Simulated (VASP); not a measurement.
# In (Im-3m) in VASP: settings compared

In is run at these levels: PBEsol, PBE, BLYP; tasks: vibrations by perturbation theory, elastic constants.

Program: VASP 6.6.1. These are calculated values, not measurements. Logs are shortened: lines on timing, memory, paths and dates and some standing lists are left out, and cuts for length are marked.

## 1. The cell of the first run

The structure is cubic, space group Im-3m (No. 229). The conventional cell has a = 3.765 Å, b = 3.765 Å, c = 3.765 Å, α = 90.00°, β = 90.00°, γ = 90.00°. Within 4.3 Å of In (site symmetry m-3m) lie 14 In at 3.26 to 3.77 Å.

This isn't the form of In at room conditions, which is tetragonal.

## 2. Vibrations by perturbation theory, PBEsol

INCAR

```
PREC = Accurate ; ENCUT = 500
EDIFF = 1E-8 ; ISMEAR = -1
SIGMA = 0.05 ; LREAL = F
LASPH = T ; NELM = 120
ALGO = Normal ; ISIF = 2
LWAVE = F ; LCHARG = F
GGA = PS ; NBANDS = 12
IBRION = 8 ; NSW = 1
GGA_COMPAT = F
```

KPOINTS

```
regular mesh
0
Gamma
  7 7 7
```

POSCAR

```
In
1.0
   -1.8825252400      1.8825252400      1.8825252400
    1.8825252400     -1.8825252400      1.8825252400
    1.8825252400      1.8825252400     -1.8825252400
In
1
Direct
    0.0000000000      0.0000000000      0.0000000000
```

Potentials or basis: VASP PAW PBE potentials, release 64 (In_d).

Launch:

```bash
> cat potpaw_PBE.64/In_d/POTCAR > POTCAR
> mpirun -np 1 vasp_std > vasp.out
```

OUTCAR:

```text
PREC = Accurate
   ENCUT = 500
   EDIFF = 1E-8
   ISMEAR = -1
   LREAL = F
   LASPH = T
   NELM = 120
   ISIF = 2
   GGA = PS
   IBRION = 8
   NSW = 1

 ion  position               nearest neighbor table
   1  0.000  0.000  0.000-

  LATTYP: Found a body centered cubic cell.
 ALAT       =     3.7650504800

  Lattice vectors:

 A1 = (  -1.8825252400,   1.8825252400,   1.8825252400)
 A2 = (   1.8825252400,  -1.8825252400,   1.8825252400)
 A3 = (   1.8825252400,   1.8825252400,  -1.8825252400)

Analysis of symmetry for initial positions (statically):
=====================================================================
 Subroutine PRICEL returns:
 Original cell was already a primitive cell.

 Routine SETGRP: Setting up the symmetry group for a
 body centered cubic supercell.

 Subroutine GETGRP returns: Found 48 space group operations
 (whereof 48 operations were pure point group operations)
 out of a pool of 48 trial point group operations.

The static configuration has the point symmetry O_h .

Analysis of symmetry for dynamics (positions and initial velocities):
=====================================================================
 Subroutine PRICEL returns:
 Original cell was already a primitive cell.

 Routine SETGRP: Setting up the symmetry group for a
 body centered cubic supercell.

 Subroutine GETGRP returns: Found 48 space group operations
 (whereof 48 operations were pure point group operations)
 out of a pool of 48 trial point group operations.

The dynamic configuration has the point symmetry O_h .

 Subroutine INISYM returns: Found 48 space group operations
 (whereof 48 operations are pure point group operations),
 and found     1 'primitive' translations

----------------------------------------------------------------------------------------

                                     Primitive cell

  volume of cell :      26.6859

  direct lattice vectors                    reciprocal lattice vectors
    -1.882525240  1.882525240  1.882525240     0.000000000  0.265600689  0.265600689
     1.882525240 -1.882525240  1.882525240     0.265600689  0.000000000  0.265600689
     1.882525240  1.882525240 -1.882525240     0.265600689  0.265600689  0.000000000

  length of vectors
     3.260629362  3.260629362  3.260629362     0.375616096  0.375616096  0.375616096

  position of ions in fractional coordinates (direct lattice)
     0.000000000  0.000000000  0.000000000

  ion indices of the primitive-cell ions
   primitive index   ion index
                 1           1

----------------------------------------------------------------------------------------

 KPOINTS: regular mesh

Automatic generation of k-mesh.
 Grid dimensions read from file:
 generate k-points for:    7    7    7

 Generating k-lattice:

  Cartesian coordinates                     Fractional coordinates (reciprocal lattice)
     0.000000000  0.037942956  0.037942956     0.142857143  0.000000000  0.000000000
     0.037942956  0.000000000  0.037942956     0.000000000  0.142857143  0.000000000
     0.037942956  0.037942956  0.000000000     0.000000000  0.000000000  0.142857143

  Length of vectors
     0.053659442  0.053659442  0.053659442

  Shift w.r.t. Gamma in fractional coordinates (k-lattice)
     0.000000000  0.000000000  0.000000000

 Subroutine IBZKPT returns following result:
 ===========================================

 Found     20 irreducible k-points:

 Following reciprocal coordinates:
            Coordinates               Weight
  0.000000  0.000000  0.000000      1.000000
  0.142857  0.000000  0.000000     12.000000
  0.285714  0.000000  0.000000     12.000000
  0.428571  0.000000  0.000000     12.000000
  0.142857  0.142857  0.000000     24.000000
  0.285714  0.142857  0.000000     48.000000
[... 12 lines left out ...]
 -0.428571 -0.428571  0.285714      8.000000
 -0.428571  0.428571  0.428571      6.000000
   k-points           NKPTS =     20   k-points in BZ     NKDIM =     20   number of bands    NBANDS=     12
   number of dos      NEDOS =    301   number of ions     NIONS =      1
   total plane-waves  NPLWV =  13824
   dimension x,y,z NGX =    24 NGY =   24 NGZ =   24
   dimension x,y,z NGXF=    48 NGYF=   48 NGZF=   48
   ions per type =               1
   NGX,Y,Z   is equivalent  to a cutoff of  12.24, 12.24, 12.24 a.u.
   NGXF,Y,Z  is equivalent  to a cutoff of  24.47, 24.47, 24.47 a.u.
 SYSTEM =  unknown system
   PREC   = accura    normal or accurate (medium, high low for compatibility)
   ISTART =      0    job   : 0-new  1-cont  2-samecut
   ICHARG =      2    charge: 1-file 2-atom 10-const
   ISPIN  =      1    spin polarized calculation?
   LNONCOLLINEAR =      F non collinear calculations
   LSORBIT =      F    spin-orbit coupling
   LASPH  =      T    aspherical Exc in radial PAW
   ENCUT  =  500.0 eV  36.75 Ry    6.06 a.u.   5.94  5.94  5.94*2*pi/ulx,y,z
   NELM   =    120;   NELMIN=  2; NELMDL= -5     # of ELM steps
   EDIFF  = 0.1E-07   stopping-criterion for ELM
   LREAL  =      F    real-space projection
   EDIFFG = 0.1E-06   stopping-criterion for IOM
   NSW    =      1    number of steps for IOM
   IBRION =      8    ionic relax: 0-MD 1-quasi-New 2-CG
   NFREE  =      0    steps in history (QN), initial steepest desc. (CG)
   ISIF   =      2    stress and relaxation
   ISYM   =      2    0-nonsym 1-usesym 2-fastsym
   POTIM  = 0.5000    time-step for ionic-motion
   TEBEG  =    0.0;   TEEND  =   0.0 temperature during run
   PSTRESS=    0.0 pullay stress
   NELECT =      13.0000    total number of electrons
   NUPDOWN=      -1.0000    fix difference up-down
   EMIN   =  10.00;   EMAX   =-10.00  energy-range for DOS
   EFERMI =   0.00;   METHOD = LEGACY
   ISMEAR =    -1;   SIGMA  =   0.05  broadening in eV -4-tet -1-fermi 0-gaus
   EFERMI_NEDOS =   21; number of points for ismear=-14 and -15
   IALGO  =     38    algorithm
   IMIX   =      4    mixing-type and parameters
     AMIX     =   0.40;   BMIX     =  1.00
     AMIX_MAG =   1.60;   BMIX_MAG =  1.00
  volume/ion in A,a.u.               =      26.69       180.09
  Fermi-wavevector in a.u.,A,eV,Ry     =   1.288136  2.434225 22.576080  1.659295
  Thomas-Fermi vector in A             =   2.420108
   LORBIT       =      0    0 simple, 1 ext, 2 COOP (PROOUT), +10 PAW based schemes
   GGA     = PS    functional components
   LHFCALC =     F    Hartree Fock is set to
   AEXX    =    0.0000 exact exchange contribution
   IVDW    =     0    specifies the selected vdW correction
   LEPSILON=     F    determine dielectric tensor
   LRPA    =     F    only Hartree local field effects (RPA)
 non-spin polarized calculation
  energy-cutoff  :      500.00
  volume of cell :       26.69
 maximum number of plane-waves:       691
   NGX = 11   NGY = 11   NGZ = 11

--------------------------------------- Ionic step        1  -------------------------------------------

 number of electron      13.0000005 magnetization

 Free energy of the ion-electron system (eV)
  ---------------------------------------------------
  ext. energy  EPLUGINS =         0.00000000
  ---------------------------------------------------
  free energy    TOTEN  =        -2.94699868 eV

  energy without entropy =       -2.93886480  energy(sigma->0) =       -2.94293174

 E-fermi :   7.2424     XC(G=0): -10.3130

 val. band max:        7.2275568997   @ k =  -0.4286  -0.4286   0.2857
 cond. band min:       7.5106304154   @ k =   0.2857   0.2857   0.0000
 fundamental gap:      0.2830735156
 Fermi energy:         7.2423894486

 k-point     1 :       0.0000    0.0000    0.0000
  band No.  band energies     occupation
      1      -7.4369      2.00000
      2      -7.4369      2.00000
      3      -7.4369      2.00000
      4      -7.1700      2.00000
      5      -7.1700      2.00000
      6      -2.2902      2.00000
      7      18.0071      0.00000
      8      18.0071      0.00000
      9      18.0071      0.00000
     10      20.0792      0.00000
     11      20.0792      0.00000
     12      20.0792      0.00000

 k-point     2 :       0.1429    0.0000    0.0000
  band No.  band energies     occupation
      1      -7.4572      2.00000
      2      -7.4207      2.00000
      3      -7.3586      2.00000
      4      -7.1900      2.00000
      5      -7.1707      2.00000
      6      -1.8223      2.00000
      7      14.4708      0.00000
      8      16.3571      0.00000
      9      17.0111      0.00000
     10      18.6369      0.00000
     11      18.9181      0.00000
     12      20.0759      0.00000
[... 241 lines left out ...]
 k-point    19 :      -0.4286   -0.4286    0.2857
  band No.  band energies     occupation
      1      -7.4619      2.00000
      2      -7.4619      2.00000
      3      -7.2126      2.00000
      4      -7.0656      2.00000
      5      -7.0656      2.00000
      6       5.6373      2.00000
      7       7.2276      1.14725
      8       7.2276      1.14725
      9      12.2691      0.00000
     10      14.6630      0.00000
     11      14.6630      0.00000
     12      22.9478      0.00000

 k-point    20 :      -0.4286    0.4286    0.4286
  band No.  band energies     occupation
      1      -7.5206      2.00000
      2      -7.5028      2.00000
      3      -7.0736      2.00000
      4      -7.0736      2.00000
      5      -7.0638      2.00000
      6       5.9285      2.00000
      7       8.6649      0.00000
      8       8.6649      0.00000
      9       9.4012      0.00000
     10      12.5428      0.00000
     11      13.9796      0.00000
     12      26.0589      0.00000

------------------------ aborting loop because EDIFF is reached ----------------------------------------

  FORCE on cell =-STRESS in cart. coord.  units (eV):
  Direction    XX          YY          ZZ          XY          YZ          ZX
  --------------------------------------------------------------------------------------
  -------------------------------------------------------------------------------------
  Total       -0.2285243     -0.2285243     -0.2285243      0.0000000     -0.0000000     -0.0000000
  in kB      -13.7202027    -13.7202027    -13.7202027      0.0000000     -0.0000000     -0.0000000
  external PRESSURE =     -13.7202027 kB  Pullay stress =       0.0000000 kB

 VOLUME and BASIS-vectors are now :
 -----------------------------------------------------------------------------
  energy-cutoff  :      500.00
  volume of cell :       26.69
      direct lattice vectors                 reciprocal lattice vectors
    -1.882525240  1.882525240  1.882525240     0.000000000  0.265600689  0.265600689
     1.882525240 -1.882525240  1.882525240     0.265600689  0.000000000  0.265600689
     1.882525240  1.882525240 -1.882525240     0.265600689  0.265600689  0.000000000

 POSITION                                       TOTAL-FORCE (eV/Angst)
 -----------------------------------------------------------------------------------
      0.00000      0.00000      0.00000         0.000000      0.000000      0.000000
 -----------------------------------------------------------------------------------
    total drift:                                0.000000      0.000000      0.000000

  FREE ENERGIE OF THE ION-ELECTRON SYSTEM (eV)
  ---------------------------------------------------
  free  energy   TOTEN  =        -2.9469986776 eV

  energy  without entropy=       -2.9388648046  energy(sigma->0) =       -2.94293174

[... ionic steps 2 to 3 ...]

--------------------------------------- Ionic step        4  -------------------------------------------

 Free energy of the ion-electron system (eV)
  ---------------------------------------------------
  ---------------------------------------------------
  free energy    TOTEN  =        -0.22832869 eV

  energy without entropy =       -0.22832869

------------------------ aborting loop because EDIFF is reached ----------------------------------------

 INTERNAL STRAIN TENSOR  FOR ION    1  DIRECTION 1   (eV/Angst):
 -----------------------------------------------------------------------------
    -0.01030 -0.00000  0.00000
     0.00000  0.00324  0.00000
     0.00000  0.00000  0.00324

 INTERNAL STRAIN TENSOR FOR ION    1 for displacements in x,y,z  (eV/Angst):
          X           Y           Z          XY          YZ          ZX
  --------------------------------------------------------------------------------
  x     0.00000     0.00000     0.00000     0.00000     0.00000     0.00000
  y     0.00000     0.00000     0.00000     0.00000     0.00000     0.00000
  z     0.00000     0.00000     0.00000     0.00000     0.00000     0.00000

 SECOND DERIVATIVES (NOT SYMMETRIZED)
 ------------------------------------
               1X          1Y          1Z
  1X    -0.068375    0.000000    0.000000
  1Y     0.000000   -0.068375    0.000000
  1Z     0.000000    0.000000   -0.068375

 Eigenvectors and eigenvalues of the dynamical matrix
 ----------------------------------------------------

   1 f  =    0.381497 THz     2.397018 2PiTHz   12.725378 cm-1     1.577745 meV
             X         Y         Z           dx          dy          dz
      0.000000  0.000000  0.000000     1.000000    0.000000    0.000000

   2 f  =    0.381497 THz     2.397018 2PiTHz   12.725378 cm-1     1.577745 meV
             X         Y         Z           dx          dy          dz
      0.000000  0.000000  0.000000     0.000000    1.000000    0.000000

   3 f  =    0.381497 THz     2.397018 2PiTHz   12.725378 cm-1     1.577745 meV
             X         Y         Z           dx          dy          dz
      0.000000  0.000000  0.000000     0.000000    0.000000    1.000000

--------------------------------------------------------------------------------------------------------

 ELASTIC MODULI CONTR FROM IONIC RELAXATION (kBar)
 Direction    XX          YY          ZZ          XY          YZ          ZX
 --------------------------------------------------------------------------------
 XX           0.0000      0.0000      0.0000      0.0000      0.0000      0.0000
 YY           0.0000      0.0000      0.0000      0.0000      0.0000      0.0000
 ZZ           0.0000      0.0000      0.0000      0.0000      0.0000      0.0000
 XY           0.0000      0.0000      0.0000      0.0000      0.0000      0.0000
 YZ           0.0000      0.0000      0.0000      0.0000      0.0000      0.0000
 ZX           0.0000      0.0000      0.0000      0.0000      0.0000      0.0000
 --------------------------------------------------------------------------------
```

It took 28 s on 1 thread of Intel Xeon Platinum 8259CL at 2.50GHz (Skylake/Cascade Lake), shared host; peak memory 0.16 GiB.

Caveat: the cell stands under pressure or tension, which shifts response properties; the PAW data sets were made with another functional, which shifts forces and pressure a little; spin-orbit coupling is left out, which moves the levels of the heavy elements.

## 3. Elastic constants, PBE

INCAR

```
PREC = Accurate
ENCUT = 500
EDIFF = 1E-8
ISMEAR = -1
SIGMA = 0.05
LREAL = False
LASPH = True
NELM = 120
ALGO = Normal
ISIF = 3
LWAVE = False
LCHARG = True
GGA = PE
IBRION = 6
NFREE = 2
POTIM = 0.015
NSW = 1
GGA_COMPAT = False
```

KPOINTS is that of step 2.

POSCAR is that of step 2.

Potentials or basis: VASP PAW PBE potentials, release 64 (In_d).

Launch:

```bash
> cat potpaw_PBE.64/In_d/POTCAR > POTCAR
> mpirun -np 1 vasp_std > vasp.out
```

Run time: 2.3 min. Hardware: 1 thread of Intel Xeon Platinum 8259CL at 2.50GHz (Skylake/Cascade Lake), shared host; peak memory 0.18 GiB.

The run converged. Its results:

```
Elastic constants C11, C12, C44 : -84, 107, 20 GPa
Voigt bulk modulus              : 43 GPa
```

Elastic tensor in Voigt notation (GPa, in the Cartesian axes of the cell as first typed):
```
-84 107 107   0   0   0
107 -84 107   0   0   0
107 107 -84   0   0   0
  0   0   0  20   0   0
  0   0   0   0  20   0
  0   0   0   0   0  20
```

Clamped-ion elastic tensor (GPa):
```
-84 107 107   0   0   0
107 -84 107   0   0   0
107 107 -84   0   0   0
  0   0   0  20   0   0
  0   0   0   0  20   0
  0   0   0   0   0  20
```

On the elastic constants: the cell is under a pressure of 1.5 GPa, the mean of the first three numbers on OUTCAR's first "in kB" line. That line isn't among those quoted here. VASP's IBRION = 6 tables leave the pressure out of the nine constants of the upper-left block (C11, C12, …, C33). This is a convention, and it matters only for a stressed cell: the moduli and the test of stability need the slopes of stress against strain, which include it. So 1.5 GPa was added to those nine, and the others, such as C44, are unchanged. That makes C11 −84 GPa in place of −86, and the Voigt bulk modulus 43 GPa in place of 42.

Caveat: the cell is under stress, which shifts elastic constants; the elastic tensor has a negative eigenvalue, so either the cell is unstable as it stands or the mesh is too thin; spin-orbit coupling is left out, which moves the levels of the heavy elements.

## 4. Elastic constants, PBEsol

INCAR

```
PREC = Accurate
ENCUT = 500
EDIFF = 1E-8
ISMEAR = -1
SIGMA = 0.05
LREAL = F
LASPH = T
NELM = 120
ALGO = Normal
ISIF = 3
LWAVE = F
LCHARG = F
GGA = PS
NBANDS = 12
IBRION = 6
NFREE = 2
POTIM = 0.015
NSW = 1
GGA_COMPAT = F
```

KPOINTS

```
Automatic mesh
0
Gamma
  7 7 7
```

POSCAR is that of step 3.

Launch:

```bash
> cat potpaw_PBE.64/In_d/POTCAR > POTCAR
> mpirun -np 1 vasp_std > vasp.out
```

It took 2.6 min on 1 thread of Intel Xeon Platinum 8259CL at 2.50GHz (Skylake/Cascade Lake), shared host; peak memory 0.18 GiB.

Results (log left out):

| Item | Value |
| --- | --- |
| Elastic constants C11, C12, C44 | -90, 102, 18 GPa |
| Voigt bulk modulus | 38 GPa |

Elastic tensor in Voigt notation (GPa, in the Cartesian axes of the cell as first typed):
```
-90 102 102   0   0   0
102 -90 102   0   0   0
102 102 -90   0   0   0
  0   0   0  18   0   0
  0   0   0   0  18   0
  0   0   0   0   0  18
```

Clamped-ion elastic tensor (GPa):
```
-90 102 102   0   0   0
102 -90 102   0   0   0
102 102 -90   0   0   0
  0   0   0  18   0   0
  0   0   0   0  18   0
  0   0   0   0   0  18
```

On the elastic constants: here the cell is under a tension of 1.4 GPa (a pressure of −1.4 GPa), so 1.4 GPa was taken from the nine constants of the upper-left block (C11, C12, …, C33). That makes C11 −90 GPa in place of −88, and the Voigt bulk modulus 38 GPa in place of 39.

Caveat: the cell is under stress, which shifts elastic constants; the elastic tensor has a negative eigenvalue, so either the cell is unstable as it stands or the mesh is too thin; the PAW data sets were made with another functional, which shifts forces and pressure a little; spin-orbit coupling is left out, which moves the levels of the heavy elements.

## 5. Elastic constants, BLYP

INCAR

```
PREC = Accurate ; ENCUT = 500
EDIFF = 1E-8 ; ISMEAR = 1
SIGMA = 0.01 ; LREAL = F
LASPH = T ; NELM = 120
ALGO = Normal ; ISIF = 3
LWAVE = F ; LCHARG = F
GGA = B5 ; ALDAX = 1.0
AGGAX = 1.0 ; AGGAC = 1.0
ALDAC = 0.0 ; NBANDS = 12
IBRION = 6 ; NFREE = 2
POTIM = 0.015 ; NSW = 1
GGA_COMPAT = F
```

KPOINTS

```
regular mesh
0
Gamma
  6 6 6
```

POSCAR is that of step 4.

Launch:

```bash
> cat potpaw_PBE.64/In_d/POTCAR > POTCAR
> mpirun -np 1 vasp_std > vasp.out
```

Run time: 3.8 min. Hardware: 1 thread of Intel Xeon Platinum 8259CL at 2.50GHz (Skylake/Cascade Lake), shared host; peak memory 0.17 GiB.

The run converged. Its results:

* Elastic constants C11, C12, C44: 67, 38, 0 GPa
* Voigt bulk modulus: 48 GPa

Elastic tensor in Voigt notation (GPa, in the Cartesian axes of the cell as first typed):
```
67 38 38  0  0  0
38 67 38  0  0  0
38 38 67  0  0  0
 0  0  0  0  0  0
 0  0  0  0  0  0
 0  0  0  0  0  0
```

Clamped-ion elastic tensor (GPa):
```
67 38 38  0  0  0
38 67 38  0  0  0
38 38 67  0  0  0
 0  0  0  0  0  0
 0  0  0  0  0  0
 0  0  0  0  0  0
```

On the elastic constants: here the cell is under a pressure of 4.6 GPa, so 4.6 GPa was added to the nine constants of the upper-left block (C11, C12, …, C33). That makes C11 67 GPa in place of 63, and the Voigt bulk modulus 48 GPa in place of 43.

Caveat: the k points lie up to 0.39 Å⁻¹ apart; the cell is under stress, which shifts elastic constants; the PAW data sets were made with another functional, which shifts forces and pressure a little; spin-orbit coupling is left out, which moves the levels of the heavy elements.
